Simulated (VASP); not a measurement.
A run of VASP 6.6.1 is set up as follows.

File INCAR:

```
ALGO     = Normal         # electronic algorithm
EDIFF    = 1E-6           # SCF threshold, eV
ENCUT    = 600            # plane-wave cutoff, eV
GGA      = PE             # functional
GGA_COMPAT= False        
ISIF     = 2              # what is computed and relaxed
ISMEAR   = 1              # smearing method
LASPH    = True           # aspherical terms in the spheres
LCHARG   = True           # write CHGCAR
LELF     = True           # ELF
LREAL    = False          # projectors in reciprocal space
LVHAR    = True         
LWAVE    = False          # write WAVECAR
NBANDS   = 35             # bands
NELM     = 120            # most SCF steps
PREC     = Accurate       # precision mode
SIGMA    = 0.0819         # smearing width, eV
```

Contents of KPOINTS:

```
Automatic mesh
0
Gamma
  4 5 2
  0.5 0.5 0
```

Contents of POSCAR:

```
GeBrN
1.0
    4.1731030600      0.2519701100     -0.0138007600
    0.2192189600      3.5183146600      0.0604187300
   -0.0291744600      0.1468030500      8.7897022000
Ge N Br
2 2 2
Direct
    0.0279840000      0.4218950000      0.1147850000
    0.4668280000      0.0616770000      0.9164000000
    0.0231770000      0.0262400000      0.9405510000
    0.4797690000      0.4977570000      0.0155520000
    0.0862570000      0.0645640000      0.3285210000
    0.4965450000      0.4950540000      0.6885090000
```

Potentials or basis: VASP PAW PBE potentials, release 64 (Ge_d, N, Br).

Command:

```sh
$ cat potpaw_PBE.64/Ge_d/POTCAR potpaw_PBE.64/N/POTCAR potpaw_PBE.64/Br/POTCAR > POTCAR
$ mpirun -np 1 vasp_std > vasp.out
```

Task: What does it give for the band gap on the k mesh?

Result: 0.16 eV (least direct gap 0.33 eV).

Task: What does it give for the largest force?

Result: 5.108 eV/Å.

Task: Predict the pressure.

Result: 0.0 GPa.

Forces on the atoms (eV/Å):
```
Ge  -0.570  1.282 -4.912
Ge   0.904 -2.488 -2.683
N   -1.181  0.643  2.183
N    0.715  1.481  4.191
Br   0.083 -0.893  1.995
Br   0.049 -0.025 -0.775
```

Caveat: the stress differs along the axes, from -6 to 5 GPa; semilocal functionals underestimate gaps, and a narrow one can read as zero; a shifted mesh leaves out Γ, where band edges can lie; forces of over 1 eV/Å act on the atoms, so gaps and moduli don't describe the material at rest. A k mesh can miss the band edges.

The PBE single point behind this (6 atoms in its input) took 96 s of wall time on one MPI rank of Intel Xeon (Emerald Rapids). The host was shared with other jobs, which can slow a run.
